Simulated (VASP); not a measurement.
Set up this calculation in VASP 6.6.1, as the native input.

| Property | Result |
| --- | --- |
| Task | single point |
| Functional | r2SCAN |
| Potentials or basis | VASP PAW PBE potentials, release 64 (Ge_d) |
| Cutoff | 520 eV |
| k mesh | 16 × 16 × 16 |
| Occupations | gaussian, width 0.1 eV |
| Spin | no spin polarisation |
| Dipole correction | no |
| Further INCAR settings | ALGO = Normal; EDIFF = 1e-06; NBANDS = 21 |

Crystal: Ge.

```
Ge
1.0
    -2.60330    2.60330    1.42324
     2.60330   -2.60330    1.42324
     2.60330    2.60330   -1.42324
Ge
2
Direct
  0.25000 0.75000 0.50000
  0.50000 0.50000 0.00000
```

One way to write it, as run:

POSCAR

```
Ge
1.0
   -2.6033005382      2.6033005382      1.4232407679
    2.6033005382     -2.6033005382      1.4232407679
    2.6033005382      2.6033005382     -1.4232407679
Ge
2
Direct
    0.2500000000      0.7500000000      0.5000000000
    0.5000000000      0.5000000000      0.0000000000
```

INCAR.step1

```
PREC     = Accurate       # precision mode
ENCUT    = 520            # plane-wave cutoff, eV
ISMEAR   = 0              # smearing method
SIGMA    = 0.1            # smearing width, eV
LREAL    = False          # projectors in reciprocal space
LASPH    = True           # aspherical terms in the spheres
NELM     = 100            # most SCF steps
NBANDS   = 21             # bands
GGA      = PE             # functional
ALGO     = Normal         # electronic algorithm
EDIFF    = 1E-4           # SCF threshold, eV
LWAVE    = True           # write WAVECAR
LCHARG   = False          # write CHGCAR
```

INCAR.step2

```
PREC     = Accurate       # precision mode
ENCUT    = 520            # plane-wave cutoff, eV
EDIFF    = 1E-6           # SCF threshold, eV
ISMEAR   = 0              # smearing method
SIGMA    = 0.1            # smearing width, eV
LREAL    = False          # projectors in reciprocal space
LASPH    = True           # aspherical terms in the spheres
NELM     = 100            # most SCF steps
ALGO     = Normal         # electronic algorithm
ISIF     = 2              # what is computed and relaxed
LWAVE    = False          # write WAVECAR
LCHARG   = True           # write CHGCAR
METAGGA  = R2SCAN         # meta-GGA
LMIXTAU  = True         
LELF     = True           # ELF
LVHAR    = True         
NBANDS   = 21             # bands
ISTART   = 1
```

KPOINTS

```
Automatic mesh
0
Gamma
  16 16 16
```

Potentials or basis: VASP PAW PBE potentials, release 64 (Ge_d).

Command:

```console
$ cat potpaw_PBE.64/Ge_d/POTCAR > POTCAR
$ cp INCAR.step1 INCAR
$ mpirun -np 1 vasp_std > vasp.out
$ cp INCAR.step2 INCAR
$ mpirun -np 1 vasp_std > vasp.out
```

Results of the run:

```json
{"Pressure": "-2.6 GPa", "Band gap on the k mesh": "zero (bands 14 and 15 overlap by 5.30 eV)"}
```

Caveat: the PAW data sets were made with another functional, which shifts forces and pressure a little.

It took 27 min on 1 thread of Intel Xeon 8259CL (shared host), peak memory 0.34 GiB.
